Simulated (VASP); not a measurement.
# SnH2 (P4/mmm) in VASP: further runs, part 2 of 2

VASP 6.6.1.

### 3 Single point, PBE

This run uses another cell than the first one, of 12.95 Å³/atom.

INCAR

```
SYSTEM = SnH2
ALGO = Normal
EDIFF = 1E-6
ENCUT = 500
GGA = PE
GGA_COMPAT = .FALSE.
ISIF = 2
ISMEAR = 0
LASPH = .TRUE.
LCHARG = .FALSE.
LREAL = .FALSE.
LWAVE = .FALSE.
NBANDS = 15
NELM = 120
PREC = Accurate
SIGMA = 0.1
```

KPOINTS

```
k-points
0
G
  14 14 16
  0 0 0
```

POSCAR

```
SnH2
1.0
    3.5320714781      0.0000000000      0.0000000000
    0.0000000000      3.5320714781      0.0000000000
    0.0000000000      0.0000000000      3.1137113987
Sn H
1 2
Direct
    0.5000000000      0.5000000000      0.5000000000
    0.0000000000      0.5000000000      0.0000000000
    0.5000000000      0.0000000000      0.0000000000
```

Potentials or basis: VASP PAW PBE potentials, release 64 (Sn_d, H).

Run with:

```sh
$ cat potpaw_PBE.64/Sn_d/POTCAR potpaw_PBE.64/H/POTCAR > POTCAR
$ mpirun -np 1 vasp_std > vasp.out
```

Run time: 2.4 min. Hardware: 1 thread of Intel Xeon 8481C, shared host; peak memory 0.29 GiB.

The run converged. Its results:

- Free energy: -8.7928 eV
- Pressure: -0.1 GPa
- Band gap on the k mesh: zero (bands 8 and 9 overlap by 4.01 eV)

Levels at points of the mesh, in eV from the Fermi level:
```tsv
k point	band 5	band 6	band 7	band 8	band 9	band 10	band 11	band 12
(0.00, 0.00, 0.00)	-21.56	-11.21	-1.05	2.04	2.04	2.97	5.07	6.67
(0.50, 0.00, 0.00)	-21.55	-9.33	-6.47	1.99	3.38	5.45	6.59	9.15
(0.50, 0.50, 0.00)	-21.56	-6.77	-5.63	-5.63	1.91	7.40	7.40	8.32
(0.00, 0.00, 0.50)	-21.53	-7.34	-6.90	-0.25	4.99	4.99	6.35	8.16
(0.50, 0.00, 0.50)	-21.49	-5.45	-5.18	-3.10	-1.52	4.25	6.28	10.53
(0.50, 0.50, 0.50)	-21.48	-3.27	-2.49	-2.49	-1.90	-0.28	-0.28	5.42
```

Caveat: spin-orbit coupling is left out, which moves the levels of the heavy elements.

### 4 Single point, PBE

This run uses another cell than the first one, of 13.03 Å³/atom.

INCAR

```
SYSTEM = SnH2
PREC = Accurate ; ENCUT = 500
EDIFF = 1E-6 ; ISMEAR = 0
SIGMA = 0.1 ; LREAL = .FALSE.
LASPH = .TRUE. ; NELM = 120
ALGO = Normal ; ISIF = 2
LWAVE = .FALSE. ; LCHARG = .TRUE.
GGA = PE ; LELF = .TRUE.
LVHAR = .TRUE. ; NBANDS = 15
GGA_COMPAT = .FALSE.
```

KPOINTS

```
Automatic mesh
0
G
  6 6 6
  0 0 0
```

POSCAR

```
SnH2
1.0
    3.5940587336      0.0000000000      0.0000000000
    0.0000000000      3.5940587336      0.0000000000
    0.0000000000      0.0000000000      3.0254439803
Sn H
1 2
Direct
    0.5000000000      0.5000000000      0.5000000000
    0.0000000000      0.5000000000      0.0000000000
    0.5000000000      0.0000000000      0.0000000000
```

Run with:

```sh
$ cat potpaw_PBE.64/Sn_d/POTCAR potpaw_PBE.64/H/POTCAR > POTCAR
$ mpirun -np 1 vasp_std > vasp.out
```

Run time: 16 s. Hardware: 1 thread of Intel Xeon 8481C, shared host; peak memory 0.16 GiB.

The run converged. Its results:

```yaml
Free_energy: -8.8269 eV
Pressure: -0.1 GPa
Band_gap_on_the_k_mesh: zero (bands 8 and 9 overlap by 3.86 eV)
```

Stress tensor (GPa, compression positive):
```
-0.01  0.00  0.00
 0.00 -0.01  0.00
 0.00  0.00 -0.18
```

Levels at points of the mesh, in eV from the Fermi level:
```
           k point  band 5  band 6  band 7  band 8  band 9  band 10  band 11  band 12
(0.00, 0.00, 0.00)  -21.64  -11.34   -1.44    1.56    1.56     2.91     5.84     6.83
(0.50, 0.00, 0.00)  -21.63   -9.58   -6.64    1.58    2.79     5.53     7.27     8.66
(0.50, 0.50, 0.00)  -21.65   -7.20   -5.88   -5.88    1.77     7.85     7.85     8.88
(0.00, 0.00, 0.50)  -21.59   -7.35   -6.64   -0.52    4.83     4.83     5.75     8.00
(0.50, 0.00, 0.50)  -21.55   -5.58   -5.05   -3.14   -1.32     3.70     6.00    10.13
(0.50, 0.50, 0.50)  -21.54   -3.28   -2.60   -2.60   -2.27    -0.18    -0.18     5.44
```

Caveat: spin-orbit coupling is left out, which moves the levels of the heavy elements.

### 5 Single point, PBE

This run uses another cell than the first one, of 12.95 Å³/atom.

INCAR

```
PREC = Accurate
ENCUT = 500
EDIFF = 1E-6
ISMEAR = 0
SIGMA = 0.1
LREAL = False
LASPH = True
NELM = 120
ALGO = Normal
ISIF = 2
LWAVE = False
LCHARG = True
GGA = PE
LELF = True
LVHAR = True
NBANDS = 15
GGA_COMPAT = False
```

KPOINTS

```
Automatic mesh
0
Gamma
  14 14 16
```

POSCAR

```
SnH2
1.0
    3.5320714781      0.0000000000      0.0000000000
    0.0000000000      3.5320714781      0.0000000000
    0.0000000000      0.0000000000      3.1137113987
Sn H
1 2
Direct
    0.5000000000      0.5000000000      0.5000000000
    0.0000000000      0.5000000000      0.0000000000
    0.5000000000      0.0000000000      0.0000000000
```

Potentials or basis: VASP PAW PBE potentials, release 64 (Sn_d, H).

Run with:

```sh
$ cat potpaw_PBE.64/Sn_d/POTCAR potpaw_PBE.64/H/POTCAR > POTCAR
$ mpirun -np 1 vasp_std > vasp.out
```

OUTCAR:

```text
PREC = Accurate
   ENCUT = 500
   EDIFF = 1E-6
   ISMEAR = 0
   LREAL = False
   LASPH = True
   NELM = 120
   ISIF = 2
   GGA = PE

 ion  position               nearest neighbor table
   1  0.500  0.500  0.500-
   2  0.000  0.500  0.000-
   3  0.500  0.000  0.000-

  LATTYP: Found a simple tetragonal cell.
 ALAT       =     3.5320714781
 C/A-ratio  =     0.8815539034

  Lattice vectors:

 A1 = (   3.5320714781,   0.0000000000,   0.0000000000)
 A2 = (   0.0000000000,   3.5320714781,   0.0000000000)
 A3 = (   0.0000000000,   0.0000000000,   3.1137113987)

Analysis of symmetry for initial positions (statically):
=====================================================================
 Subroutine PRICEL returns:
 Original cell was already a primitive cell.

 Routine SETGRP: Setting up the symmetry group for a
 simple tetragonal supercell.

 Subroutine GETGRP returns: Found 16 space group operations
 (whereof 16 operations were pure point group operations)
 out of a pool of 16 trial point group operations.

The static configuration has the point symmetry D_4h.

[... 170 lines left out ...]
 k-point     1 :       0.0000    0.0000    0.0000
  band No.  band energies     occupation
      1     -16.4678      2.00000
      2     -16.3667      2.00000
      3     -16.2542      2.00000
      4     -16.2015      2.00000
      5     -16.2015      2.00000
      6      -5.8571      2.00000
      7       4.3078      2.00000
      8       7.3911      0.00000
      9       7.3911      0.00000
     10       8.3229      0.00000
     11      10.4214      0.00000
     12      12.0220      0.00000
     13      19.9282      0.00000
     14      20.0652      0.00000
[... 401 lines left out ...]
      2     -16.2875      2.00000
      3     -16.2733      2.00000
      4     -16.2213      2.00000
      5     -16.2098      2.00000
      6      -4.0490      2.00000
      7       0.1843      2.00000
      8       3.5627      2.00000
      9       9.6947      0.00000
     10      11.5998      0.00000
     11      12.0729      0.00000
     12      12.4630      0.00000
     13      16.7204      0.00000
     14      18.5926      0.00000
     15      19.2888      0.00000

 [... further k-points ...]
[... 5 lines left out ...]
  --------------------------------------------------------------------------------------
  -------------------------------------------------------------------------------------
  Total       -0.0303571     -0.0303571     -0.0285033      0.0000000     -0.0000000      0.0000000
  in kB       -1.2520834     -1.2520834     -1.1756235      0.0000000     -0.0000000      0.0000000
  external PRESSURE =      -1.2265968 kB  Pullay stress =       0.0000000 kB

 VOLUME and BASIS-vectors are now :
 -----------------------------------------------------------------------------
  energy-cutoff  :      500.00
  volume of cell :       38.85
      direct lattice vectors                 reciprocal lattice vectors
     3.532071478  0.000000000  0.000000000     0.283119978  0.000000000  0.000000000
     0.000000000  3.532071478  0.000000000     0.000000000  0.283119978  0.000000000
     0.000000000  0.000000000  3.113711399     0.000000000  0.000000000  0.321160144

 POSITION                                       TOTAL-FORCE (eV/Angst)
 -----------------------------------------------------------------------------------
      1.76604      1.76604      1.55686         0.000000      0.000000      0.000000
      0.00000      1.76604      0.00000         0.000000      0.000000      0.000000
      1.76604      0.00000      0.00000         0.000000      0.000000      0.000000
 -----------------------------------------------------------------------------------
    total drift:                                0.000000      0.000000      0.000000

  FREE ENERGIE OF THE ION-ELECTRON SYSTEM (eV)
  ---------------------------------------------------
  free  energy   TOTEN  =        -8.7927536118 eV

  energy  without entropy=       -8.7905807476  energy(sigma->0) =       -8.79166718
```

OSZICAR:

```text
N       E                     dE             d eps       ncg     rms          rms(c)
DAV:   1     0.914071251659E+02    0.91407E+02   -0.79572E+03  9862   0.143E+03
DAV:   2    -0.164364200308E+01   -0.93051E+02   -0.88320E+02 10378   0.333E+02
DAV:   3    -0.903691089634E+01   -0.73933E+01   -0.73504E+01 12205   0.771E+01
DAV:   4    -0.919644943784E+01   -0.15954E+00   -0.15951E+00 11752   0.124E+01
DAV:   5    -0.920121778991E+01   -0.47684E-02   -0.47682E-02 12883   0.217E+00    0.344E+00
DAV:   6    -0.885024817818E+01    0.35097E+00   -0.16629E-01 13627   0.495E+00    0.156E+00
DAV:   7    -0.878957496443E+01    0.60673E-01   -0.12999E-01 13173   0.263E+00    0.347E-01
DAV:   8    -0.879236414859E+01   -0.27892E-02   -0.24788E-02 12345   0.173E+00    0.119E-01
DAV:   9    -0.879264323520E+01   -0.27909E-03   -0.69557E-04 13127   0.329E-01    0.666E-02
DAV:  10    -0.879274284505E+01   -0.99610E-04   -0.24352E-04 11568   0.164E-01    0.303E-02
DAV:  11    -0.879275664852E+01   -0.13803E-04   -0.30291E-05 11559   0.644E-02    0.951E-03
DAV:  12    -0.879275366787E+01    0.29806E-05   -0.33050E-06 12468   0.182E-02    0.197E-03
DAV:  13    -0.879275361176E+01    0.56108E-07   -0.68628E-07  8822   0.585E-03
   1 F= -.87927536E+01 E0= -.87916672E+01  d E =-.217286E-02
```

stdout:

```text
POSCAR found type information on POSCAR SnH
 POSCAR found :  2 types and       3 ions
 scaLAPACK will be used
 LDA part: xc-table for (Slater+PW92), standard interpolation
 POSCAR, INCAR and KPOINTS ok, starting setup
 FFT: planning ... GRIDC
 FFT: planning ... GRID_SOFT
 FFT: planning ... GRID
 WAVECAR not read
 entering main loop
```

Run time: 83 s. Hardware: 1 thread of Intel Xeon 8481C, shared host; peak memory 0.29 GiB.

Results:

- Free energy: -8.7928 eV
- Pressure: -0.1 GPa
- Band gap on the k mesh: zero (bands 8 and 9 overlap by 4.01 eV)

Caveat: spin-orbit coupling is left out, which moves the levels of the heavy elements.

### 6 Overview

| task | cell | k mesh | gap on the mesh (eV) | pressure (GPa) |
| --- | --- | --- | --- | --- |
| relaxation of cell and atoms | relaxed from a = 3.275, b = 3.275, c = 3.338 Å, 3 atoms | 6 × 6 × 6 | none | 0.2 |
| single point | a = 3.532, b = 3.532, c = 3.114 Å, 3 atoms | 14 × 14 × 16 | none | -0.1 |
| single point | a = 3.594, b = 3.594, c = 3.025 Å, 3 atoms | 6 × 6 × 6 | none | -0.1 |

Alike in all rows: level PBE; potentials or basis VASP PAW PBE potentials, release 64 (Sn_d, H); no spin polarisation; cutoff (eV) 500; smearing gaussian 0.1 eV.

Caveats: spin-orbit coupling is left out, which moves the levels of the heavy elements.

Total energies depend on the potentials used, so only differences within one code and one set of settings carry meaning.
